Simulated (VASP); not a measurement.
Crystal: Cr.

```
Cr
1.0
    -1.40000    1.40000    1.40000
     1.40000   -1.40000    1.40000
     1.40000    1.40000   -1.40000
Cr
1
Direct
  0.00000 0.00000 0.00000
```

```yaml
Program: VASP 6.6.1
Task: relaxation of cell and atoms
Functional: r2SCAN
Dispersion: rVV10
Potentials_or_basis: VASP PAW PBE potentials, release 64 (Cr_pv)
Cutoff: 550 eV
k_mesh: 10 × 10 × 10
Occupations: gaussian, width 0.1 eV
Spin: no spin polarisation
```

At the start: pressure 8.9 GPa; volume 10.98 Å³/atom.

Problem. Where does the relaxation end?

Solution. Over 3 steps the energy falls by 9.0 meV/atom and the volume is 11.31 Å³/atom (+3.1 %); space group Im-3m (No. 229, to 0.1 Å) before and after.

The path:
```csv
step,energy change (eV),largest force (eV/Å),pressure (GPa),volume (Å³)
1,0.0000,0.0000,8.94,10.98
2,0.0233,0.0000,-14.61,11.98
3,-0.0090,0.0000,-0.13,11.31
```

Final structure:
```xyz
1
Lattice="-1.4141 1.4141 1.4141 1.4141 -1.4141 1.4141 1.4141 1.4141 -1.4141" Properties=species:S:1:pos:R:3 pbc="T T T"
Cr    0.0000    0.0000    0.0000
```

Caveat: the PAW data sets were made with another functional, which shifts forces and pressure a little; the run has no spin polarisation.

The VASP run behind this took 3.5 min (wall time) on one MPI rank of Intel Xeon (Emerald Rapids). Launch command: `mpirun -np 1 vasp_std > vasp.out`. The host was shared, so the time is rough.
